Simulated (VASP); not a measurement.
A run of VASP 6.6.1 is set up as follows.

INCAR

```
SYSTEM = NaRh
ALGO     = Fast           ! electronic algorithm
EDIFF    = 1E-6           ! SCF threshold, eV
ENCUT    = 520            ! plane-wave cutoff, eV
GGA      = PE             ! functional
ISIF     = 2              ! what is computed and relaxed
ISMEAR   = 0              ! smearing method
LASPH    = .True.         ! aspherical terms in the spheres
LCHARG   = .True.         ! write CHGCAR
LELF     = .True.         ! ELF
LREAL    = .False.        ! projectors in reciprocal space
LVHAR    = .True.       
LWAVE    = .False.        ! write WAVECAR
NBANDS   = 30             ! bands
NELM     = 80             ! most SCF steps
PREC     = Accurate       ! precision mode
SIGMA    = 0.2            ! smearing width, eV
```

Contents of KPOINTS:

```
k-points
0
Gamma
  8 4 4
  0 0 0
```

File POSCAR:

```
NaRh
1.0
   -1.4134451687     -2.3371828098      0.0000000000
    4.2403355060     -2.3371828098      0.0000000000
    0.0000000000      0.0000000000      5.0341348718
Na Rh
2 2
Direct
    0.7500000000      0.2500000000      0.5000000000
    0.2500000000      0.7500000000      0.5000000000
    0.5000000000      0.5000000000      1.0000000000
    1.0000000000      0.0000000000      0.0000000000
```

Potentials or basis: VASP PAW PBE potentials, release 64 (Na_pv, Rh_pv).

The run is started by

```console
$ cat potpaw_PBE.64/Na_pv/POTCAR potpaw_PBE.64/Rh_pv/POTCAR > POTCAR
$ mpirun -np 1 vasp_std > vasp.out
```

What does it give for the band gap on the k mesh?

Zero (bands 22 and 23 overlap by 1.58 eV).

Estimate the pressure.

0.2 GPa.

Stress tensor (GPa, compression positive):
```
 0.77 -0.61  0.00
-0.61 -0.27  0.00
 0.00  0.00  0.19
```

The PBE single point behind this (4 atoms in its input) took 94 s of wall time on one MPI rank of Intel Xeon Platinum 8259CL (Skylake/Cascade Lake). The host was shared with other jobs, which can slow a run.
